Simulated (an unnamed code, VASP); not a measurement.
**Two plane-wave programs on GaSb**

```
Ga Sb
1.0
     0.00000    3.05900    3.05900
     3.05900    0.00000    3.05900
     3.05900    3.05900    0.00000
Ga Sb
1 1
Cartesian
  0.0000 0.0000 0.0000
  4.5885 4.5885 4.5885
```

Alike in both runs: task relaxation of cell and atoms; functional LDA; k mesh 14 × 14 × 14; occupations fermi-dirac, width 0.1 eV; no spin polarisation.

|  | VASP | unnamed code |
| --- | --- | --- |
| version | VASP 6.6.1 | unnamed code |
| potentials or method | VASP PAW LDA potentials, release 64 (Ga_d, Sb) | PAW with the unnamed code's default frozen-core files, scalar-relativistic |
| plane-wave cutoff (eV) | 600 | 420 |
| valence electrons in the cell | 18 | 28 |

VASP gave:

| Property | Result |
| --- | --- |
| relaxed volume (Å³/atom) | 27.77 |
| relaxed length of the cell vector where the two differ most in proportion (Å) | 4.283 |

Problem. Which values does the unnamed code return?

Solution. Relaxed volume (Å³/atom): 27.69; relaxed length of the cell vector where the two differ most in proportion (Å): 4.278.

LDA's correlation is that of Perdew and Zunger in VASP and of Perdew and Wang (1992) in the unnamed code. VASP's potentials hold 18 valence electrons a cell and the unnamed code's 28, so a difference there can come from the potentials and not from the codes.

Spin-orbit coupling is off throughout.

Time and hardware:

- unnamed code: 47 s of wall time on 1 thread of an Intel Xeon Platinum 8488C (Sapphire Rapids), started by `dft run input.yaml --threads 1 --pin off --max-ram 3072MiB --backend cpu --events-out ev --progress --plain --runs-dir out`.

Each time is that of a single run on a shared host, so it is rough. The unnamed code's time covers its whole relaxation, of 4 steps. The unnamed code was a development build.
